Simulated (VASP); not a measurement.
# Ru (P6_3/mmc) in VASP: single point with LDA

Aim: the single point of Ru with LDA.

Everything below comes from runs of VASP 6.6.1. Logs are shortened: lines on timing, memory, paths and dates and some standing lists are left out, and cuts for length are marked.

## (1) The cell of the first run

It takes space group P6_3/mmc (No. 194, hexagonal). Conventional cell: a = 2.673 Å, b = 2.673 Å, c = 4.229 Å, α = 90.00°, β = 90.00°, γ = 120.00°. Within 3.5 Å of Ru (site symmetry -6m2) lie 12 Ru at 2.62 to 2.67 Å.

## (2) Single point, LDA

INCAR reads:

```
PREC = Accurate
ENCUT = 500
EDIFF = 1E-6
ISMEAR = 0
SIGMA = 0.1
LREAL = False
LASPH = True
NELM = 120
ALGO = Normal
ISIF = 2
LWAVE = False
LCHARG = False
NBANDS = 21
GGA_COMPAT = False
```

KPOINTS reads:

```
regular mesh
0
Gamma
  9 9 6
```

POSCAR reads:

```
Ru
1.0
    2.6731301676      0.0000000000      0.0000000000
   -1.3365650838      2.3149986327      0.0000000000
    0.0000000000      0.0000000000      4.2286285680
Ru
2
Direct
    0.3333333333      0.6666666667      0.2500000000
    0.6666666667      0.3333333333      0.7500000000
```

Potentials or basis: VASP PAW LDA potentials, release 64 (Ru_pv).

Launch:

```bash
cat potpaw_LDA.64/Ru_pv/POTCAR > POTCAR
mpirun -np 1 vasp_std > vasp.out
```

OUTCAR:

```text
PREC = Accurate
   ENCUT = 500
   EDIFF = 1E-6
   ISMEAR = 0
   LREAL = False
   LASPH = True
   NELM = 120
   ISIF = 2

 ion  position               nearest neighbor table
   1  0.333  0.667  0.250-   2 2.62   2 2.62   2 2.62   2 2.62   2 2.62   2 2.62
   2  0.667  0.333  0.750-   1 2.62   1 2.62   1 2.62   1 2.62   1 2.62   1 2.62

  LATTYP: Found a hexagonal cell.
 ALAT       =     2.6731301676
 C/A-ratio  =     1.5819014799

  Lattice vectors:

 A1 = (   2.6731301676,   0.0000000000,   0.0000000000)
 A2 = (  -1.3365650838,   2.3149986327,   0.0000000000)
 A3 = (   0.0000000000,   0.0000000000,   4.2286285680)

Analysis of symmetry for initial positions (statically):
=====================================================================
 Subroutine PRICEL returns:
 Original cell was already a primitive cell.

 Routine SETGRP: Setting up the symmetry group for a
 hexagonal supercell.

 Subroutine GETGRP returns: Found 24 space group operations
 (whereof 12 operations were pure point group operations)
 out of a pool of 24 trial point group operations.

The static configuration has the point symmetry D_3d.
 The point group associated with its full space group is D_6h.

Analysis of symmetry for dynamics (positions and initial velocities):
=====================================================================
 Subroutine PRICEL returns:
 Original cell was already a primitive cell.

 Routine SETGRP: Setting up the symmetry group for a
 hexagonal supercell.

 Subroutine GETGRP returns: Found 24 space group operations
 (whereof 12 operations were pure point group operations)
 out of a pool of 24 trial point group operations.

The dynamic configuration has the point symmetry D_3d.
 The point group associated with its full space group is D_6h.

 Subroutine INISYM returns: Found 24 space group operations
 (whereof 12 operations are pure point group operations),
 and found     1 'primitive' translations

----------------------------------------------------------------------------------------

                                     Primitive cell

  volume of cell :      26.1680

  direct lattice vectors                    reciprocal lattice vectors
     2.673130168  0.000000000  0.000000000     0.374093268  0.215982849  0.000000000
    -1.336565084  2.314998633  0.000000000     0.000000000  0.431965698  0.000000000
     0.000000000  0.000000000  4.228628568     0.000000000  0.000000000  0.236483291

  length of vectors
[... 79 lines left out ...]
   LASPH  =      T    aspherical Exc in radial PAW
   ENCUT  =  500.0 eV  36.75 Ry    6.06 a.u.   4.87  4.87  7.71*2*pi/ulx,y,z
   NELM   =    120;   NELMIN=  2; NELMDL= -5     # of ELM steps
   EDIFF  = 0.1E-05   stopping-criterion for ELM
   LREAL  =      F    real-space projection
   EDIFFG = 0.1E-04   stopping-criterion for IOM
   NSW    =      0    number of steps for IOM
   IBRION =     -1    ionic relax: 0-MD 1-quasi-New 2-CG
   NFREE  =      0    steps in history (QN), initial steepest desc. (CG)
   ISIF   =      2    stress and relaxation
   ISYM   =      2    0-nonsym 1-usesym 2-fastsym
   POTIM  = 0.5000    time-step for ionic-motion
   TEBEG  =    0.0;   TEEND  =   0.0 temperature during run
   PSTRESS=    0.0 pullay stress
   NELECT =      28.0000    total number of electrons
   NUPDOWN=      -1.0000    fix difference up-down
   EMIN   =  10.00;   EMAX   =-10.00  energy-range for DOS
   EFERMI =   0.00;   METHOD = LEGACY
   ISMEAR =     0;   SIGMA  =   0.10  broadening in eV -4-tet -1-fermi 0-gaus
   EFERMI_NEDOS =   21; number of points for ismear=-14 and -15
   IALGO  =     38    algorithm
   IMIX   =      4    mixing-type and parameters
     AMIX     =   0.40;   BMIX     =  1.00
     AMIX_MAG =   1.60;   BMIX_MAG =  1.00
  volume/ion in A,a.u.               =      13.08        88.30
  Fermi-wavevector in a.u.,A,eV,Ry     =   1.674444  3.164241 38.147523  2.803764
  Thomas-Fermi vector in A             =   2.759239
   LORBIT       =      0    0 simple, 1 ext, 2 COOP (PROOUT), +10 PAW based schemes
   GGA     = CA    functional components
   LHFCALC =     F    Hartree Fock is set to
   AEXX    =    0.0000 exact exchange contribution
   IVDW    =     0    specifies the selected vdW correction
   LEPSILON=     F    determine dielectric tensor
   LRPA    =     F    only Hartree local field effects (RPA)
 non-spin polarized calculation
 Gauss-broadening in eV      SIGMA  =   0.10
  energy-cutoff  :      500.00
  volume of cell :       26.17
 maximum number of plane-waves:       693
 NGX is ok and might be reduce to    20

 number of electron      27.9999992 magnetization

 Free energy of the ion-electron system (eV)
  ---------------------------------------------------
  ext. energy  EPLUGINS =         0.00000000
  ---------------------------------------------------
  free energy    TOTEN  =       -21.41109915 eV

  energy without entropy =      -21.40695878  energy(sigma->0) =      -21.40902896

 E-fermi :  13.4501     XC(G=0): -14.6093

 val. band max:       13.3951329277   @ k =   0.4444   0.1111   0.5000
 cond. band min:      13.4640501813   @ k =   0.1111   0.1111   0.3333
 fundamental gap:      0.0689172536
 Fermi energy:        13.4501283165

 k-point     1 :       0.0000    0.0000    0.0000
  band No.  band energies     occupation
      1     -30.2174      2.00000
      2     -29.1607      2.00000
      3     -29.1607      2.00000
      4     -28.9668      2.00000
      5     -28.9668      2.00000
      6     -28.9041      2.00000
[... 565 lines left out ...]
     20      23.3211      0.00000
     21      23.3211      0.00000

 [... further k-points ...]

------------------------ aborting loop because EDIFF is reached ----------------------------------------

  FORCE on cell =-STRESS in cart. coord.  units (eV):
  Direction    XX          YY          ZZ          XY          YZ          ZX
  --------------------------------------------------------------------------------------
  -------------------------------------------------------------------------------------
  Total        0.1377351      0.1377351      0.1458496      0.0000000      0.0000000      0.0000000
  in kB        8.4330534      8.4330534      8.9298789      0.0000000      0.0000000      0.0000000
  external PRESSURE =       8.5986619 kB  Pullay stress =       0.0000000 kB

 VOLUME and BASIS-vectors are now :
 -----------------------------------------------------------------------------
  energy-cutoff  :      500.00
  volume of cell :       26.17
      direct lattice vectors                 reciprocal lattice vectors
     2.673130168  0.000000000  0.000000000     0.374093268  0.215982849  0.000000000
    -1.336565084  2.314998633  0.000000000     0.000000000  0.431965698  0.000000000
     0.000000000  0.000000000  4.228628568     0.000000000  0.000000000  0.236483291

 POSITION                                       TOTAL-FORCE (eV/Angst)
 -----------------------------------------------------------------------------------
     -0.00000      1.54333      1.05716         0.000000      0.000000      0.000000
      1.33657      0.77167      3.17147        -0.000000     -0.000000      0.000000
 -----------------------------------------------------------------------------------
    total drift:                               -0.000000      0.000000     -0.000000

  FREE ENERGIE OF THE ION-ELECTRON SYSTEM (eV)
  ---------------------------------------------------
  free  energy   TOTEN  =       -21.4110991462 eV

  energy  without entropy=      -21.4069587820  energy(sigma->0) =      -21.40902896
```

OSZICAR:

```text
N       E                     dE             d eps       ncg     rms          rms(c)
DAV:   1     0.280350430512E+03    0.28035E+03   -0.17228E+04  2024   0.146E+03
DAV:   2    -0.171556575937E+02   -0.29751E+03   -0.28852E+03  2041   0.441E+02
DAV:   3    -0.228172151255E+02   -0.56616E+01   -0.56283E+01  2416   0.683E+01
DAV:   4    -0.228600793013E+02   -0.42864E-01   -0.42794E-01  2490   0.570E+00
DAV:   5    -0.228606221866E+02   -0.54289E-03   -0.53885E-03  2334   0.559E-01    0.201E+01
DAV:   6    -0.215172565517E+02    0.13434E+01   -0.30066E+00  2321   0.166E+01    0.553E+00
DAV:   7    -0.214229943164E+02    0.94262E-01   -0.45117E-01  2276   0.481E+00    0.114E+00
DAV:   8    -0.214118631259E+02    0.11131E-01   -0.15942E-02  2166   0.122E+00    0.378E-01
DAV:   9    -0.214110762368E+02    0.78689E-03   -0.79495E-04  2319   0.304E-01    0.267E-02
DAV:  10    -0.214110987598E+02   -0.22523E-04   -0.22281E-05  2299   0.487E-02    0.986E-03
DAV:  11    -0.214110991462E+02   -0.38649E-06   -0.34889E-06  2216   0.183E-02
   1 F= -.21411099E+02 E0= -.21409029E+02  d E =-.414036E-02
```

It used 18 s of CPU time on 1 thread of Intel Xeon 8481C, with other jobs on the host.

Results:

- Free energy: -21.4111 eV
- Pressure: 0.9 GPa
- Band gap on the k mesh: zero (bands 14 and 15 overlap by 3.25 eV)

The gap in the log of VASP goes by the Fermi energy; the results here count the filled bands.